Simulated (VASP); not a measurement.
Set up this calculation in VASP 6.6.1, as the native input.

| Property | Result |
| --- | --- |
| Task | single point |
| Functional | PBE |
| Potentials or basis | VASP PAW PBE potentials, release 64 (K_sv, Na_pv, Be, F) |
| Cutoff | 600 eV |
| k mesh | 4 × 4 × 4 |
| Occupations | fermi-dirac, width 0.1 eV |
| Spin | no spin polarisation |
| Dipole correction | no |
| Further INCAR settings | ALGO = Normal; EDIFF = 1e-06; NBANDS = 46 |

The structure of K2NaBeF6 lies in POSCAR:

```
K2NaBeF6
1.0
    0.0000000000      4.0343620000      4.0343620000
    4.0343620000      0.0000000000      4.0343620000
    4.0343620000      4.0343620000      0.0000000000
K Na Be F
2 1 1 6
Direct
    0.2500000000      0.2500000000      0.2500000000
    0.7500000000      0.7500000000      0.7500000000
    0.5000000000      0.5000000000      0.5000000000
    0.0000000000      0.0000000000      0.0000000000
    0.7775000000      0.2225000000      0.2225000000
    0.2225000000      0.7775000000      0.2225000000
    0.2225000000      0.7775000000      0.7775000000
    0.7775000000      0.2225000000      0.7775000000
    0.2225000000      0.2225000000      0.7775000000
    0.7775000000      0.7775000000      0.2225000000
```

The input as run:

INCAR

```
PREC = Accurate
ENCUT = 600
EDIFF = 1E-6
ISMEAR = -1
SIGMA = 0.1
LREAL = F
LASPH = T
NELM = 120
ALGO = Normal
ISIF = 2
LWAVE = F
LCHARG = T
GGA = PE
LELF = T
LVHAR = T
NBANDS = 46
GGA_COMPAT = F
```

KPOINTS

```
Automatic mesh
0
Gamma
  4 4 4
```

Potentials or basis: VASP PAW PBE potentials, release 64 (K_sv, Na_pv, Be, F).

Command:

```console
$ cat potpaw_PBE.64/K_sv/POTCAR potpaw_PBE.64/Na_pv/POTCAR potpaw_PBE.64/Be/POTCAR potpaw_PBE.64/F/POTCAR > POTCAR
$ mpirun -np 1 vasp_std > vasp.out
```

It gave:

* Pressure: 0.1 GPa
* Largest force: 0.413 eV/Å
* Band gap on the k mesh: zero (an odd number of electrons rules out a gap without spin polarisation)

Caveat: an odd number of electrons without spin polarisation forces a metal; a magnetic or distorted state may lie lower.

It took 84 s on 1 thread of Intel Xeon 8481C (shared host), peak memory 0.34 GiB.
